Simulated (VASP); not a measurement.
# Al (R-3m) in VASP: single point with PBEsol

Aim: the single point of Al with PBEsol.

Everything below comes from runs of VASP 6.6.1. Logs are shortened: lines on timing, memory, paths and dates and some standing lists are left out, and cuts for length are marked.

### Step 1. The cell of the first run

Symmetry: R-3m, No. 166, trigonal system. Conventional cell: a = 2.838 Å, b = 2.838 Å, c = 21.028 Å, α = 90.00°, β = 90.00°, γ = 120.00°. Al (site symmetry -3m) has 12 Al at 2.84 to 2.85 Å within 3.7 Å. Al (site symmetry 3m) has 12 Al at 2.84 to 2.86 Å within 3.7 Å.

### Step 2. Single point, PBEsol

File INCAR:

```
  PREC = Accurate
  ENCUT = 500
  EDIFF = 1E-6
  ISMEAR = 0
  SIGMA = 0.1
  LREAL = False
  LASPH = True
  NELM = 120
  ALGO = Normal
  ISIF = 2
  LWAVE = False
  LCHARG = True
  GGA = PS
  LELF = True
  LVHAR = True
  NBANDS = 24
  GGA_COMPAT = False
```

File KPOINTS:

```
Automatic mesh
0
Gamma
  30 30 6
```

File POSCAR:

```
Al
1.0
    2.8376330028      0.0000000000      0.0000000000
   -1.4188165014      2.4574622670      0.0000000000
    0.0000000000      0.0000000000     21.0282022755
Al
9
Direct
    0.0000000000      0.0000000000      0.0000000000
    0.3333333333      0.6666666667      0.1108317504
    0.0000000000      0.0000000000      0.2225015829
    0.3333333333      0.6666666667      0.3333333333
    0.6666666667      0.3333333333      0.4441650838
    0.3333333333      0.6666666667      0.5558349162
    0.6666666667      0.3333333333      0.6666666667
    0.0000000000      0.0000000000      0.7774984171
    0.6666666667      0.3333333333      0.8891682496
```

Potentials or basis: VASP PAW PBE potentials, release 64 (Al).

Command:

```sh
$ cat potpaw_PBE.64/Al/POTCAR > POTCAR
$ mpirun -np 1 vasp_std > vasp.out
```

OUTCAR:

```text
PREC = Accurate
   ENCUT = 500
   EDIFF = 1E-6
   ISMEAR = 0
   LREAL = False
   LASPH = True
   NELM = 120
   ISIF = 2
   GGA = PS

 ion  position               nearest neighbor table
   1  0.000  0.000  0.000-   2 2.85   9 2.85   2 2.85   9 2.85   9 2.85   2 2.85
   2  0.333  0.667  0.111-   1 2.85   1 2.85   1 2.85   3 2.86   3 2.86   3 2.86
   3  0.000  0.000  0.223-   4 2.85   4 2.85   4 2.85   2 2.86   2 2.86   2 2.86
   4  0.333  0.667  0.333-   3 2.85   3 2.85   3 2.85   5 2.85   5 2.85   5 2.85
   5  0.667  0.333  0.444-   4 2.85   4 2.85   4 2.85   6 2.86   6 2.86   6 2.86
   6  0.333  0.667  0.556-   7 2.85   7 2.85   7 2.85   5 2.86   5 2.86   5 2.86
   7  0.667  0.333  0.667-   8 2.85   8 2.85   8 2.85   6 2.85   6 2.85   6 2.85
   8  0.000  0.000  0.777-   7 2.85   7 2.85   7 2.85   9 2.86   9 2.86   9 2.86
   9  0.667  0.333  0.889-   1 2.85   1 2.85   1 2.85   8 2.86   8 2.86   8 2.86

  LATTYP: Found a hexagonal cell.
 ALAT       =     2.8376330028
 C/A-ratio  =     7.4104728324

  Lattice vectors:

 A1 = (   2.8376330028,   0.0000000000,   0.0000000000)
 A2 = (  -1.4188165014,   2.4574622670,   0.0000000000)
 A3 = (   0.0000000000,   0.0000000000,  21.0282022755)

Analysis of symmetry for initial positions (statically):
=====================================================================
 Subroutine PRICEL returns following result:

  LATTYP: Found a trigonal (rhomboedric) cell.
 ALAT       =     7.1983159606
 COS(alpha) =     0.9223000667

  Lattice vectors:

 A1 = (  -1.4188165013,   0.8191540889,  -7.0094007578)
 A2 = (   1.4188165011,   0.8191540892,  -7.0094007599)
 A3 = (   0.0000000001,  -1.6383081781,  -7.0094007578)

   3 primitive cells build up your supercell.

 Routine SETGRP: Setting up the symmetry group for a
 hexagonal supercell.

 Subroutine GETGRP returns: Found 12 space group operations
 (whereof 12 operations were pure point group operations)
 out of a pool of 24 trial point group operations.

The static configuration has the point symmetry D_3d.

Analysis of symmetry for dynamics (positions and initial velocities):
=====================================================================
 Subroutine PRICEL returns following result:

  LATTYP: Found a trigonal (rhomboedric) cell.
 ALAT       =     7.1983159606
 COS(alpha) =     0.9223000667

  Lattice vectors:

 A1 = (  -1.4188165013,   0.8191540889,  -7.0094007578)
 A2 = (   1.4188165011,   0.8191540892,  -7.0094007599)
 A3 = (   0.0000000001,  -1.6383081781,  -7.0094007578)

   3 primitive cells build up your supercell.

 Routine SETGRP: Setting up the symmetry group for a
 hexagonal supercell.

 Subroutine GETGRP returns: Found 12 space group operations
 (whereof 12 operations were pure point group operations)
 out of a pool of 24 trial point group operations.

The dynamic configuration has the point symmetry D_3d.

 Subroutine INISYM returns: Found 12 space group operations
 (whereof 12 operations are pure point group operations),
 and found     3 'primitive' translations

----------------------------------------------------------------------------------------

                                     Primitive cell

  volume of cell :      48.8792

  direct lattice vectors                    reciprocal lattice vectors
    -1.418816501  0.819154089 -7.009400758    -0.352406389  0.203461924 -0.047555183
     1.418816501  0.819154089 -7.009400760     0.352406389  0.203461924 -0.047555183
     0.000000000 -1.638308178 -7.009400758    -0.000000000 -0.406923847 -0.047555183

  length of vectors
     7.198315961  7.198315963  7.198315961     0.409693194  0.409693194  0.409693194

  position of ions in fractional coordinates (direct lattice)
     0.000000000  0.000000000  0.000000000
     0.222501583  0.222501583  0.222501583
     0.777498417  0.777498417  0.777498417

  ion indices of the primitive-cell ions
   primitive index   ion index
                 1           1
                 2           8
                 3           3

----------------------------------------------------------------------------------------

 KPOINTS: Automatic mesh

Automatic generation of k-mesh.
 Grid dimensions read from file:
 generate k-points for:   30   30    6

 Generating k-lattice:

  Cartesian coordinates                     Fractional coordinates (reciprocal lattice)
     0.011746880  0.006782064  0.000000000     0.033333333 -0.000000000  0.000000000
     0.000000000  0.013564128  0.000000000     0.000000000  0.033333333  0.000000000
     0.000000000  0.000000000  0.007925864     0.000000000  0.000000000  0.166666667

  Length of vectors
     0.013564128  0.013564128  0.007925864

  Shift w.r.t. Gamma in fractional coordinates (k-lattice)
     0.000000000  0.000000000  0.000000000

 Subroutine IBZKPT returns following result:
 ===========================================

 Found    514 irreducible k-points:

 Following reciprocal coordinates:
            Coordinates               Weight
  0.000000  0.000000  0.000000      1.000000
  0.033333 -0.000000  0.000000      6.000000
  0.066667  0.000000  0.000000      6.000000
  0.100000  0.000000  0.000000      6.000000
  0.133333  0.000000  0.000000      6.000000
  0.166667  0.000000  0.000000      6.000000
[... 16 lines left out ...]
  0.233333  0.033333  0.000000     12.000000
  0.266667  0.033333  0.000000     12.000000
 [... further k-points ...]
   k-points           NKPTS =    514   k-points in BZ     NKDIM =    514   number of bands    NBANDS=     24
   number of dos      NEDOS =    301   number of ions     NIONS =      9
   total plane-waves  NPLWV =  92160
   dimension x,y,z NGX =    24 NGY =   24 NGZ =  160
   dimension x,y,z NGXF=    48 NGYF=   48 NGZF=  320
   ions per type =               9
   NGX,Y,Z   is equivalent  to a cutoff of  14.06, 14.06, 12.65 a.u.
   NGXF,Y,Z  is equivalent  to a cutoff of  28.12, 28.12, 25.30 a.u.
 SYSTEM =  unknown system
   PREC   = accura    normal or accurate (medium, high low for compatibility)
   ISTART =      0    job   : 0-new  1-cont  2-samecut
   ICHARG =      2    charge: 1-file 2-atom 10-const
   ISPIN  =      1    spin polarized calculation?
   LNONCOLLINEAR =      F non collinear calculations
   LSORBIT =      F    spin-orbit coupling
   LASPH  =      T    aspherical Exc in radial PAW
   ENCUT  =  500.0 eV  36.75 Ry    6.06 a.u.   5.17  5.17 38.34*2*pi/ulx,y,z
   NELM   =    120;   NELMIN=  2; NELMDL= -5     # of ELM steps
   EDIFF  = 0.1E-05   stopping-criterion for ELM
   LREAL  =      F    real-space projection
   EDIFFG = 0.1E-04   stopping-criterion for IOM
   NSW    =      0    number of steps for IOM
   IBRION =     -1    ionic relax: 0-MD 1-quasi-New 2-CG
   NFREE  =      0    steps in history (QN), initial steepest desc. (CG)
   ISIF   =      2    stress and relaxation
   ISYM   =      2    0-nonsym 1-usesym 2-fastsym
   POTIM  = 0.5000    time-step for ionic-motion
   TEBEG  =    0.0;   TEEND  =   0.0 temperature during run
   PSTRESS=    0.0 pullay stress
   NELECT =      27.0000    total number of electrons
   NUPDOWN=      -1.0000    fix difference up-down
   EMIN   =  10.00;   EMAX   =-10.00  energy-range for DOS
   EFERMI =   0.00;   METHOD = LEGACY
   ISMEAR =     0;   SIGMA  =   0.10  broadening in eV -4-tet -1-fermi 0-gaus
   EFERMI_NEDOS =   21; number of points for ismear=-14 and -15
   IALGO  =     38    algorithm
   IMIX   =      4    mixing-type and parameters
     AMIX     =   0.40;   BMIX     =  1.00
     AMIX_MAG =   1.60;   BMIX_MAG =  1.00
  volume/ion in A,a.u.               =      16.29       109.95
  Fermi-wavevector in a.u.,A,eV,Ry     =   0.931353  1.760002 11.801945  0.867419
  Thomas-Fermi vector in A             =   2.057837
   LORBIT       =      0    0 simple, 1 ext, 2 COOP (PROOUT), +10 PAW based schemes
   GGA     = PS    functional components
   LHFCALC =     F    Hartree Fock is set to
   AEXX    =    0.0000 exact exchange contribution
   IVDW    =     0    specifies the selected vdW correction
   LEPSILON=     F    determine dielectric tensor
   LRPA    =     F    only Hartree local field effects (RPA)
 non-spin polarized calculation
 Gauss-broadening in eV      SIGMA  =   0.10
  energy-cutoff  :      500.00
  volume of cell :      146.64
 maximum number of plane-waves:      3754
 NGX is ok and might be reduce to    24

 number of electron      27.0000000 magnetization

 Free energy of the ion-electron system (eV)
  ---------------------------------------------------
  ext. energy  EPLUGINS =         0.00000000
  ---------------------------------------------------
  free energy    TOTEN  =       -36.66671151 eV

  energy without entropy =      -36.64932665  energy(sigma->0) =      -36.65801908

 E-fermi :   8.0621     XC(G=0): -10.3036

 val. band max:        8.0618392147   @ k =   0.1000   0.0000   0.1667
 cond. band min:       8.0621968805   @ k =  -0.2000   0.4667   0.1667
 fundamental gap:      0.0003576658
 Fermi energy:         8.0620574789

 k-point     1 :       0.0000    0.0000    0.0000
  band No.  band energies     occupation
      1      -3.1371      2.00000
      2      -2.8030      2.00000
      3      -2.8030      2.00000
      4      -1.8043      2.00000
      5      -1.8043      2.00000
      6      -0.1705      2.00000
[... 16 lines left out ...]
     23      19.2522      0.00000
     24      19.3653      0.00000

 k-point     2 :       0.0333   -0.0000    0.0000
  band No.  band energies     occupation
      1      -3.1099      2.00000
      2      -2.7758      2.00000
      3      -2.7758      2.00000
      4      -1.7773      2.00000
      5      -1.7773      2.00000
      6      -0.1439      2.00000
[... 16 lines left out ...]
     23      18.6389      0.00000
     24      19.1737      0.00000
[... 565 lines left out ...]
     23      14.4509      0.00000
     24      14.5285      0.00000

 k-point    24 :       0.2667    0.0333    0.0000
  band No.  band energies     occupation
      1      -1.1641      2.00000
      2      -0.8346      2.00000
      3      -0.8346      2.00000
      4       0.1496      2.00000
      5       0.1499      2.00000
      6       1.7581      2.00000
[... 16 lines left out ...]
     23      13.9681      0.00000
     24      14.0906      0.00000

 [... further k-points ...]

------------------------ aborting loop because EDIFF is reached ----------------------------------------

  FORCE on cell =-STRESS in cart. coord.  units (eV):
  Direction    XX          YY          ZZ          XY          YZ          ZX
  --------------------------------------------------------------------------------------
  -------------------------------------------------------------------------------------
  Total       -0.0384191     -0.0384191      0.1955347      0.0000000      0.0000000     -0.0000000
  in kB       -0.4197709     -0.4197709      2.1364325      0.0000000      0.0000000     -0.0000000
  external PRESSURE =       0.4322969 kB  Pullay stress =       0.0000000 kB

 VOLUME and BASIS-vectors are now :
 -----------------------------------------------------------------------------
  energy-cutoff  :      500.00
  volume of cell :      146.64
      direct lattice vectors                 reciprocal lattice vectors
     2.837633003  0.000000000  0.000000000     0.352406389  0.203461924  0.000000000
    -1.418816501  2.457462267  0.000000000     0.000000000  0.406923847  0.000000000
     0.000000000  0.000000000 21.028202275     0.000000000  0.000000000  0.047555183

 POSITION                                       TOTAL-FORCE (eV/Angst)
 -----------------------------------------------------------------------------------
      0.00000      0.00000      0.00000        -0.000000     -0.000000     -0.000000
     -0.00000      1.63831      2.33059         0.000000      0.000000     -0.003585
      0.00000      0.00000      4.67881         0.000000     -0.000000      0.003585
     -0.00000      1.63831      7.00940        -0.000000      0.000000     -0.000000
      1.41882      0.81915      9.33999        -0.000000     -0.000000     -0.003585
     -0.00000      1.63831     11.68821         0.000000      0.000000      0.003585
      1.41882      0.81915     14.01880         0.000000     -0.000000     -0.000000
      0.00000      0.00000     16.34939        -0.000000     -0.000000     -0.003585
      1.41882      0.81915     18.69761         0.000000     -0.000000      0.003585
 -----------------------------------------------------------------------------------
    total drift:                                0.000000     -0.000000     -0.000000

  FREE ENERGIE OF THE ION-ELECTRON SYSTEM (eV)
  ---------------------------------------------------
  free  energy   TOTEN  =       -36.6667115053 eV

  energy  without entropy=      -36.6493266530  energy(sigma->0) =      -36.65801908
```

It took 38 min on 1 thread of Oxide Virtual Turin-like, shared host; peak memory 1.1 GiB.

Results:

| Quantity | Value |
| --- | --- |
| Free energy | -36.6667 eV |
| Pressure | 0.0 GPa |
| Largest force | 0.004 eV/Å |
| Band gap on the k mesh | zero (an odd number of electrons rules out a gap without spin polarisation) |

Forces in eV/Å, atoms in the order of the input:
```
Al   0.000  0.000  0.000
Al   0.000  0.000 -0.004
Al   0.000  0.000  0.004
Al   0.000  0.000  0.000
Al   0.000  0.000 -0.004
Al   0.000  0.000  0.004
Al   0.000  0.000  0.000
Al   0.000  0.000 -0.004
Al   0.000  0.000  0.004
```

Levels at points of the mesh, in eV from the Fermi level:
| k point | band 9 | band 10 | band 11 | band 12 | band 13 | band 14 | band 15 | band 16 | band 17 | band 18 |
| --- | --- | --- | --- | --- | --- | --- | --- | --- | --- | --- |
| (0.00, 0.00, 0.00) | -5.94 | -3.06 | -3.06 | 0.38 | 0.40 | 4.36 | 4.36 | 8.72 | 8.72 | 10.93 |
| (0.50, 0.00, 0.00) | -4.01 | -3.64 | -2.31 | -2.31 | -2.21 | -2.21 | -0.43 | -0.10 | -0.10 | 0.32 |
| (0.00, 0.00, 0.50) | -4.67 | -4.48 | -1.40 | -1.40 | 2.32 | 2.32 | 6.51 | 6.51 | 10.87 | 10.87 |
| (0.50, 0.00, 0.50) | -3.61 | -3.14 | -3.14 | -2.76 | -1.50 | -1.26 | -1.26 | -1.05 | 1.06 | 1.06 |

Caveat: the PAW data sets were made with another functional, which shifts forces and pressure a little.
